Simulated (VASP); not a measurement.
# TiO (F-43m) in VASP: notebook

The runs below take TiO through single point, relaxation of cell and atoms, with LDA+U, PBEsol, PBE.

All numbers are computed with VASP 6.6.1; they aren't measurements. Logs are shortened: lines on timing, memory, paths and dates and some standing lists are left out, and cuts for length are marked.

**1. The cell of the first run**

Symmetry: F-43m, No. 216, cubic system. Conventional cell: a = 4.939 Å, b = 4.939 Å, c = 4.939 Å, α = 90.00°, β = 90.00°, γ = 90.00°. Ti (site symmetry -43m) has 4 O at 2.14 Å within 2.8 Å. O (site symmetry -43m) has 4 Ti at 2.14 Å within 2.8 Å.

**2. Single point, LDA+U**

INCAR reads:

```
ALGO = Normal ; EDIFF = 1E-6
ENCUT = 600 ; GGA = CA
GGA_COMPAT = F ; ISIF = 2
ISMEAR = -1 ; LASPH = T
LCHARG = F ; LDAU = T
LDAUJ = 0 0 ; LDAUL = 2 -1
LDAUPRINT = 1 ; LDAUTYPE = 2
LDAUU = 2 0 ; LMAXMIX = 4
LREAL = F ; LWAVE = F
NBANDS = 16 ; NELM = 200
PREC = Accurate ; SIGMA = 0.05
```

KPOINTS reads:

```
k-points
0
Gamma
  9 9 9
```

POSCAR reads:

```
TiO
1.0
    0.0000000000      2.4692916300      2.4692916300
    2.4692916300      0.0000000000      2.4692916300
    2.4692916300      2.4692916300      0.0000000000
Ti O
1 1
Direct
    0.0000000000      0.0000000000      0.0000000000
    0.2500000000      0.2500000000      0.2500000000
```

Potentials or basis: VASP PAW LDA potentials, release 64 (Ti_sv, O).

The run is started by

```console
cat potpaw_LDA.64/Ti_sv/POTCAR potpaw_LDA.64/O/POTCAR > POTCAR
mpirun -np 1 vasp_std > vasp.out
```

OUTCAR:

```text
EDIFF = 1E-6
   ENCUT = 600
   GGA = CA
   ISIF = 2
   ISMEAR = -1
   LASPH = T
   LREAL = F
   NELM = 200
   PREC = Accurate

 ion  position               nearest neighbor table
   1  0.000  0.000  0.000-   2 2.14   2 2.14   2 2.14   2 2.14
   2  0.250  0.250  0.250-   1 2.14   1 2.14   1 2.14   1 2.14

  LATTYP: Found a face centered cubic cell.
 ALAT       =     4.9385832600

  Lattice vectors:

 A1 = (   0.0000000000,   2.4692916300,   2.4692916300)
 A2 = (   2.4692916300,   0.0000000000,   2.4692916300)
 A3 = (   2.4692916300,   2.4692916300,   0.0000000000)

Analysis of symmetry for initial positions (statically):
=====================================================================
 Subroutine PRICEL returns:
 Original cell was already a primitive cell.

 Routine SETGRP: Setting up the symmetry group for a
 face centered cubic supercell.

 Subroutine GETGRP returns: Found 24 space group operations
 (whereof 24 operations were pure point group operations)
 out of a pool of 48 trial point group operations.

The static configuration has the point symmetry T_d .

Analysis of symmetry for dynamics (positions and initial velocities):
=====================================================================
 Subroutine PRICEL returns:
 Original cell was already a primitive cell.

 Routine SETGRP: Setting up the symmetry group for a
 face centered cubic supercell.

 Subroutine GETGRP returns: Found 24 space group operations
 (whereof 24 operations were pure point group operations)
 out of a pool of 48 trial point group operations.

The dynamic configuration has the point symmetry T_d .

 Subroutine INISYM returns: Found 24 space group operations
 (whereof 24 operations are pure point group operations),
 and found     1 'primitive' translations

----------------------------------------------------------------------------------------

                                     Primitive cell

  volume of cell :      30.1125

  direct lattice vectors                    reciprocal lattice vectors
     0.000000000  2.469291630  2.469291630    -0.202487221  0.202487221  0.202487221
     2.469291630  0.000000000  2.469291630     0.202487221 -0.202487221  0.202487221
     2.469291630  2.469291630  0.000000000     0.202487221  0.202487221 -0.202487221

  length of vectors
     3.492105713  3.492105713  3.492105713     0.350718155  0.350718155  0.350718155

  position of ions in fractional coordinates (direct lattice)
     0.000000000  0.000000000  0.000000000
     0.250000000  0.250000000  0.250000000

  ion indices of the primitive-cell ions
   primitive index   ion index
                 1           1
                 2           2

----------------------------------------------------------------------------------------

 KPOINTS: k-points

Automatic generation of k-mesh.
 Grid dimensions read from file:
 generate k-points for:    9    9    9

 Generating k-lattice:

  Cartesian coordinates                     Fractional coordinates (reciprocal lattice)
    -0.022498580  0.022498580  0.022498580     0.111111111  0.000000000  0.000000000
     0.022498580 -0.022498580  0.022498580     0.000000000  0.111111111  0.000000000
     0.022498580  0.022498580 -0.022498580     0.000000000  0.000000000  0.111111111

  Length of vectors
     0.038968684  0.038968684  0.038968684

  Shift w.r.t. Gamma in fractional coordinates (k-lattice)
     0.000000000  0.000000000  0.000000000

 Subroutine IBZKPT returns following result:
 ===========================================

 Found     35 irreducible k-points:

 Following reciprocal coordinates:
            Coordinates               Weight
  0.000000  0.000000  0.000000      1.000000
  0.111111  0.000000  0.000000      8.000000
  0.222222  0.000000  0.000000      8.000000
  0.333333  0.000000  0.000000      8.000000
  0.444444  0.000000  0.000000      8.000000
  0.111111  0.111111  0.000000      6.000000
[... 16 lines left out ...]
 -0.333333  0.333333  0.000000     12.000000
  0.444444  0.444444  0.000000      6.000000
 [... further k-points ...]
   k-points           NKPTS =     35   k-points in BZ     NKDIM =     35   number of bands    NBANDS=     16
   number of dos      NEDOS =    301   number of ions     NIONS =      2
   total plane-waves  NPLWV =  21952
   dimension x,y,z NGX =    28 NGY =   28 NGZ =   28
   dimension x,y,z NGXF=    56 NGYF=   56 NGZF=   56
   ions per type =               1   1
   NGX,Y,Z   is equivalent  to a cutoff of  13.33, 13.33, 13.33 a.u.
   NGXF,Y,Z  is equivalent  to a cutoff of  26.66, 26.66, 26.66 a.u.
 SYSTEM =  unknown system
   PREC   = accura    normal or accurate (medium, high low for compatibility)
   ISTART =      0    job   : 0-new  1-cont  2-samecut
   ICHARG =      2    charge: 1-file 2-atom 10-const
   ISPIN  =      1    spin polarized calculation?
   LNONCOLLINEAR =      F non collinear calculations
   LSORBIT =      F    spin-orbit coupling
   LASPH  =      T    aspherical Exc in radial PAW
   ENCUT  =  600.0 eV  44.10 Ry    6.64 a.u.   6.97  6.97  6.97*2*pi/ulx,y,z
   NELM   =    200;   NELMIN=  2; NELMDL= -5     # of ELM steps
   EDIFF  = 0.1E-05   stopping-criterion for ELM
   LREAL  =      F    real-space projection
   EDIFFG = 0.1E-04   stopping-criterion for IOM
   NSW    =      0    number of steps for IOM
   IBRION =     -1    ionic relax: 0-MD 1-quasi-New 2-CG
   NFREE  =      0    steps in history (QN), initial steepest desc. (CG)
   ISIF   =      2    stress and relaxation
   ISYM   =      2    0-nonsym 1-usesym 2-fastsym
   POTIM  = 0.5000    time-step for ionic-motion
   TEBEG  =    0.0;   TEEND  =   0.0 temperature during run
   PSTRESS=    0.0 pullay stress
   NELECT =      18.0000    total number of electrons
   NUPDOWN=      -1.0000    fix difference up-down
   EMIN   =  10.00;   EMAX   =-10.00  energy-range for DOS
   EFERMI =   0.00;   METHOD = LEGACY
   ISMEAR =    -1;   SIGMA  =   0.05  broadening in eV -4-tet -1-fermi 0-gaus
   EFERMI_NEDOS =   21; number of points for ismear=-14 and -15
   IALGO  =     38    algorithm
   IMIX   =      4    mixing-type and parameters
     AMIX     =   0.40;   BMIX     =  1.00
     AMIX_MAG =   1.60;   BMIX_MAG =  1.00
  volume/ion in A,a.u.               =      15.06       101.60
  Fermi-wavevector in a.u.,A,eV,Ry     =   1.379060  2.606046 25.875663  1.901808
  Thomas-Fermi vector in A             =   2.504065
   LORBIT       =      0    0 simple, 1 ext, 2 COOP (PROOUT), +10 PAW based schemes
 LDA+U is selected, type is set to LDAUTYPE =  2
   angular momentum for each species LDAUL =     2   -1
   U (eV)           for each species LDAUU =   2.0  0.0
   J (eV)           for each species LDAUJ =   0.0  0.0
   GGA     = CA    functional components
   LHFCALC =     F    Hartree Fock is set to
   AEXX    =    0.0000 exact exchange contribution
   IVDW    =     0    specifies the selected vdW correction
   LEPSILON=     F    determine dielectric tensor
   LRPA    =     F    only Hartree local field effects (RPA)
 non-spin polarized calculation
  energy-cutoff  :      600.00
  volume of cell :       30.11
 maximum number of plane-waves:      1018
   NGX = 13   NGY = 13   NGZ = 13

atom =   1  type =  1  l = 2

 onsite density matrix

spin component  1

  0.2221  0.0000  0.0000 -0.0000  0.0000
  0.0000  0.2221 -0.0000  0.0000 -0.0000
  0.0000 -0.0000  0.1096 -0.0000  0.0000
 -0.0000  0.0000 -0.0000  0.2221  0.0000
  0.0000 -0.0000  0.0000  0.0000  0.1096

spin component  2

  0.2221  0.0000  0.0000 -0.0000  0.0000
  0.0000  0.2221 -0.0000  0.0000 -0.0000
  0.0000 -0.0000  0.1096 -0.0000  0.0000
 -0.0000  0.0000 -0.0000  0.2221  0.0000
  0.0000 -0.0000  0.0000  0.0000  0.1096

 occupancies and eigenvectors

  o =  0.1096  v =  0.0000 -0.0000 -0.1563  0.0000 -0.9877  0.0000  0.0000  0.0000  0.0000  0.0000      0.0000  0.0000  0.0000  0.0000  0.0000  0.0000  0.0000  0.0000  0.0000  0.0000
  o =  0.1096  v =  0.0000  0.0000  0.0000  0.0000  0.0000  0.0000 -0.0000 -0.1563  0.0000 -0.9877      0.0000  0.0000  0.0000  0.0000  0.0000  0.0000  0.0000  0.0000  0.0000  0.0000
  o =  0.1096  v =  0.0000  0.0000  0.9877  0.0000 -0.1563  0.0000  0.0000  0.0000  0.0000  0.0000      0.0000  0.0000  0.0000  0.0000  0.0000  0.0000  0.0000  0.0000  0.0000  0.0000
  o =  0.1096  v =  0.0000  0.0000  0.0000  0.0000  0.0000  0.0000  0.0000  0.9877  0.0000 -0.1563      0.0000  0.0000  0.0000  0.0000  0.0000  0.0000  0.0000  0.0000  0.0000  0.0000
  o =  0.2221  v =  0.0000  0.0000  0.0000  0.0000  0.0000  0.0000  0.5414  0.0000 -0.8408 -0.0000      0.0000  0.0000  0.0000  0.0000  0.0000  0.0000  0.0000  0.0000  0.0000  0.0000
  o =  0.2221  v =  0.0000  0.5414  0.0000 -0.8408 -0.0000  0.0000  0.0000  0.0000  0.0000  0.0000      0.0000  0.0000  0.0000  0.0000  0.0000  0.0000  0.0000  0.0000  0.0000  0.0000
  o =  0.2221  v =  0.0000  0.0000  0.0000  0.0000  0.0000  0.0000 -0.8408  0.0000 -0.5414 -0.0000      0.0000  0.0000  0.0000  0.0000  0.0000  0.0000  0.0000  0.0000  0.0000  0.0000
  o =  0.2221  v =  0.0000 -0.8408  0.0000 -0.5414 -0.0000  0.0000  0.0000  0.0000  0.0000  0.0000      0.0000  0.0000  0.0000  0.0000  0.0000  0.0000  0.0000  0.0000  0.0000  0.0000
  o =  0.2221  v =  1.0000  0.0000  0.0000  0.0000  0.0000  0.0000  0.0000  0.0000  0.0000  0.0000      0.0000  0.0000  0.0000  0.0000  0.0000  0.0000  0.0000  0.0000  0.0000  0.0000
  o =  0.2221  v =  0.0000  0.0000  0.0000  0.0000  0.0000  1.0000  0.0000  0.0000  0.0000  0.0000      0.0000  0.0000  0.0000  0.0000  0.0000  0.0000  0.0000  0.0000  0.0000  0.0000

 number of electron      18.0000007 magnetization

 Free energy of the ion-electron system (eV)
  ---------------------------------------------------
  ext. energy  EPLUGINS =         0.00000000
  ---------------------------------------------------
  free energy    TOTEN  =       -16.71950989 eV

  energy without entropy =      -16.69336765  energy(sigma->0) =      -16.70643877

 E-fermi :   6.4295     XC(G=0): -10.8156

 val. band max:        6.4073884560   @ k =   0.4444   0.0000   0.0000
 cond. band min:       6.4531068585   @ k =  -0.2222   0.3333   0.1111
 fundamental gap:      0.0457184025
 Fermi energy:         6.4295440087

 k-point     1 :       0.0000    0.0000    0.0000
  band No.  band energies     occupation
      1     -51.7266      2.00000
      2     -28.2682      2.00000
      3     -28.2682      2.00000
      4     -28.2682      2.00000
      5     -13.5373      2.00000
      6       0.2931      2.00000
[... 8 lines left out ...]
     15      18.4846      0.00000
     16      18.4846      0.00000

 k-point     2 :       0.1111    0.0000    0.0000
  band No.  band energies     occupation
      1     -51.7249      2.00000
      2     -28.2864      2.00000
      3     -28.2705      2.00000
      4     -28.2705      2.00000
      5     -13.4913      2.00000
      6       0.1177      2.00000
[... 8 lines left out ...]
     15      17.1374      0.00000
     16      18.6044      0.00000

 k-point     3 :       0.2222    0.0000    0.0000
  band No.  band energies     occupation
      1     -51.7206      2.00000
      2     -28.3322      2.00000
      3     -28.2763      2.00000
      4     -28.2763      2.00000
      5     -13.3767      2.00000
      6      -0.1799      2.00000
[... 8 lines left out ...]
     15      15.0150      0.00000
     16      18.7604      0.00000

 k-point     4 :       0.3333    0.0000    0.0000
  band No.  band energies     occupation
      1     -51.7158      2.00000
      2     -28.3836      2.00000
      3     -28.2829      2.00000
      4     -28.2829      2.00000
      5     -13.2502      2.00000
      6      -0.3483      2.00000
[... 8 lines left out ...]
     15      13.2465      0.00000
     16      18.6575      0.00000
[... 324 lines left out ...]
 k-point    22 :      -0.4444    0.3333    0.0000
  band No.  band energies     occupation
      1     -51.7081      2.00000
      2     -28.4056      2.00000
      3     -28.3361      2.00000
      4     -28.3084      2.00000
      5     -13.0599      2.00000
      6      -0.3439      2.00000
[... 8 lines left out ...]
     15      13.8898      0.00000
     16      15.0287      0.00000

 k-point    23 :      -0.3333    0.3333    0.0000
  band No.  band energies     occupation
      1     -51.7086      2.00000
      2     -28.3942      2.00000
      3     -28.3485      2.00000
      4     -28.3014      2.00000
      5     -13.0721      2.00000
      6      -0.0835      2.00000
[... 8 lines left out ...]
     15      13.0462      0.00000
     16      14.5433      0.00000

 k-point    24 :       0.4444    0.4444    0.0000
  band No.  band energies     occupation
      1     -51.7080      2.00000
      2     -28.4195      2.00000
      3     -28.3159      2.00000
      4     -28.3159      2.00000
      5     -13.0562      2.00000
      6      -0.6265      2.00000
[... 8 lines left out ...]
     15      14.5346      0.00000
     16      16.9237      0.00000

 [... further k-points ...]
[... 5 lines left out ...]
  --------------------------------------------------------------------------------------
  -------------------------------------------------------------------------------------
  Total       -5.1470750     -5.1470750     -5.1470750      0.0000000      0.0000000      0.0000000
  in kB     -273.8570510   -273.8570510   -273.8570510      0.0000000      0.0000000      0.0000000
  external PRESSURE =    -273.8570510 kB  Pullay stress =       0.0000000 kB

 VOLUME and BASIS-vectors are now :
 -----------------------------------------------------------------------------
  energy-cutoff  :      600.00
  volume of cell :       30.11
      direct lattice vectors                 reciprocal lattice vectors
     0.000000000  2.469291630  2.469291630    -0.202487221  0.202487221  0.202487221
     2.469291630  0.000000000  2.469291630     0.202487221 -0.202487221  0.202487221
     2.469291630  2.469291630  0.000000000     0.202487221  0.202487221 -0.202487221

 POSITION                                       TOTAL-FORCE (eV/Angst)
 -----------------------------------------------------------------------------------
      0.00000      0.00000      0.00000        -0.000000     -0.000000     -0.000000
      1.23465      1.23465      1.23465         0.000000      0.000000      0.000000
 -----------------------------------------------------------------------------------
    total drift:                                0.000000      0.000000      0.000000

  FREE ENERGIE OF THE ION-ELECTRON SYSTEM (eV)
  ---------------------------------------------------
  free  energy   TOTEN  =       -16.7195098857 eV

  energy  without entropy=      -16.6933676513  energy(sigma->0) =      -16.70643877
```

It took 13 s on 1 thread of Intel Xeon 8481C, shared host; peak memory 0.15 GiB.

What came out:

* Free energy: -16.7195 eV
* Pressure: -27.4 GPa
* Band gap on the k mesh: zero (bands 9 and 10 overlap by 0.33 eV)

Eigenvalues of the final occupation matrices:
```
    site  spin  trace               eigenvalues
site 1 d     1   0.89  0.11 0.11 0.22 0.22 0.22
site 1 d     2   0.89  0.11 0.11 0.22 0.22 0.22
```

Caveat: the cell stands under tension; U without spin polarisation on a metal has little footing.

**3. Relaxation of cell and atoms, PBEsol, target pressure 2 GPa, at which the enthalpy is minimised**

INCAR reads:

```
SYSTEM = TiO
PREC = Accurate ; ENCUT = 600
EDIFF = 1E-7 ; ISMEAR = -1
SIGMA = 0.05 ; LREAL = .False.
LASPH = .True. ; NELM = 120
ALGO = Normal ; ISIF = 3
LWAVE = .False. ; LCHARG = .False.
GGA = PS ; IBRION = 2
NSW = 60 ; EDIFFG = -0.01
PSTRESS = 20.0 ; GGA_COMPAT = .False.
NELMIN = 4
```

KPOINTS reads:

```
regular mesh
0
Gamma
  9 9 9
  0 0 0
```

POSCAR is that of step 2.

Potentials or basis: VASP PAW PBE potentials, release 64 (Ti_sv, O).

The run is started by

```console
cat potpaw_PBE.64/Ti_sv/POTCAR potpaw_PBE.64/O/POTCAR > POTCAR
mpirun -np 1 vasp_std > vasp.out
```

Run time: 60 s. Hardware: 1 thread of Intel Xeon 8481C, shared host; peak memory 0.18 GiB.

Results (log left out):

```
Free energy                                                : -18.0873 eV
Relaxed volume                                             : 11.91 Å³/atom
Relaxed cell                                               : a = 3.230 Å, b = 3.230 Å, c = 3.230 Å, α = 60.00°, β = 60.00°, γ = 60.00°
Space group after relaxing (to 0.1 Å)                      : F-43m (No. 216)
Energy change on relaxing (the run minimises the enthalpy) : -296.3 meV/atom
Ionic steps                                                : 4
Pressure after relaxing                                    : 1.9 GPa
Band gap on the k mesh                                     : zero (bands 9 and 10 overlap by 0.57 eV)
```

The path:
```
step  energy change (eV)  largest force (eV/Å)  pressure (GPa)  volume (Å³)
   1              0.0000                0.0000          -25.70        30.11
   2             -0.0826                0.0000           48.78        20.13
   3             -0.5936                0.0000            1.00        23.94
   4             -0.5925                0.0000            1.89        23.83
```

Final structure:
```
CELL_PARAMETERS angstrom
0.00000 2.28394 2.28394
2.28394 0.00000 2.28394
2.28394 2.28394 0.00000
ATOMIC_POSITIONS crystal
Ti 0.00000 0.00000 0.00000
O 0.25000 0.25000 0.25000
```

Levels at points of the mesh, in eV from the Fermi level:
```csv
k point,band 5,band 6,band 7,band 8,band 9,band 10,band 11,band 12,band 13
"(0.00, 0.00, 0.00)",-21.53,-7.49,-7.49,-7.49,-1.23,0.47,0.47,3.41,3.41
```

Caveat: the cell is relaxed towards a set pressure, so the run minimises the enthalpy, not the energy; the volume moved by over 15 % at a fixed basis, so the end points are rough; the PAW data sets were made with another functional, which shifts forces and pressure a little; semilocal functionals often make such compounds metallic where correlation or magnetic order opens a gap, which also shifts bond lengths.

**4. Single point, PBE**

This run uses another cell than the first one, of 14.45 Å³/atom.

INCAR reads:

```
  ALGO = Normal
  EDIFF = 1E-6
  ENCUT = 600
  GGA = PE
  GGA_COMPAT = F
  ISIF = 2
  ISMEAR = -1
  LASPH = T
  LCHARG = F
  LREAL = F
  LWAVE = F
  NBANDS = 16
  NELM = 120
  PREC = Accurate
  SIGMA = 0.05
```

KPOINTS reads:

```
k-points
0
Gamma
  9 9 9
```

POSCAR reads:

```
TiO
1.0
    0.0000000000      2.4359187332      2.4359187332
    2.4359187332      0.0000000000      2.4359187332
    2.4359187332      2.4359187332      0.0000000000
Ti O
1 1
Direct
    0.0000000000      0.0000000000      0.0000000000
    0.2500000000      0.2500000000      0.2500000000
```

The run is started by

```console
cat potpaw_PBE.64/Ti_sv/POTCAR potpaw_PBE.64/O/POTCAR > POTCAR
mpirun -np 1 vasp_std > vasp.out
```

Wall time 21 s (1 thread of Intel Xeon 8481C, shared host); peak memory 0.17 GiB.

The run converged. Its results:

| Item | Value |
| --- | --- |
| Free energy | -16.9073 eV |
| Pressure | -18.2 GPa |
| Band gap on the k mesh | zero (bands 9 and 10 overlap by 0.43 eV) |

Levels at points of the mesh, in eV from the Fermi level:
| k point | band 7 | band 8 | band 9 | band 10 | band 11 | band 12 |
| --- | --- | --- | --- | --- | --- | --- |
| (0.00, 0.00, 0.00) | -6.30 | -6.30 | -1.34 | 0.36 | 0.36 | 2.53 |

Caveat: the cell stands under tension; semilocal functionals often make such compounds metallic where correlation or magnetic order opens a gap, which also shifts bond lengths.

**5. Summary**

```tsv
task	level	potentials or basis	U	cell	gap on the mesh (eV)	pressure (GPa)
single point	LDA+U	VASP PAW LDA potentials, release 64 (Ti_sv, O)	Ti d U = 2.0 eV	a = 3.492 Å, angles 60.0°, 2 atoms	none	-27.4
relaxation of cell and atoms	PBEsol	VASP PAW PBE potentials, release 64 (Ti_sv, O)	-	relaxed to 2 GPa from a = 3.492 Å, angles 60.0°, 2 atoms	none	1.9
single point	PBE	VASP PAW PBE potentials, release 64 (Ti_sv, O)	-	a = 3.445 Å, angles 60.0°, 2 atoms	none	-18.2
```

Alike in all rows: no spin polarisation; k mesh 9 × 9 × 9; cutoff (eV) 600; smearing fermi-dirac 0.05 eV.

Caveats: the cell stands under tension (at least some runs); semilocal functionals often make such compounds metallic where correlation or magnetic order opens a gap, which also shifts bond lengths (at least some runs); U without spin polarisation on a metal has little footing (at least some runs); the cell is relaxed towards a set pressure, so the run minimises the enthalpy, not the energy (at least some runs); the volume moved by over 15 % at a fixed basis, so the end points are rough (at least some runs); the PAW data sets were made with another functional, which shifts forces and pressure a little (at least some runs).

Total energies depend on the potentials used, so only differences within one code and one set of settings carry meaning.

The gap in the log of VASP goes by the Fermi energy; the results here count the filled bands.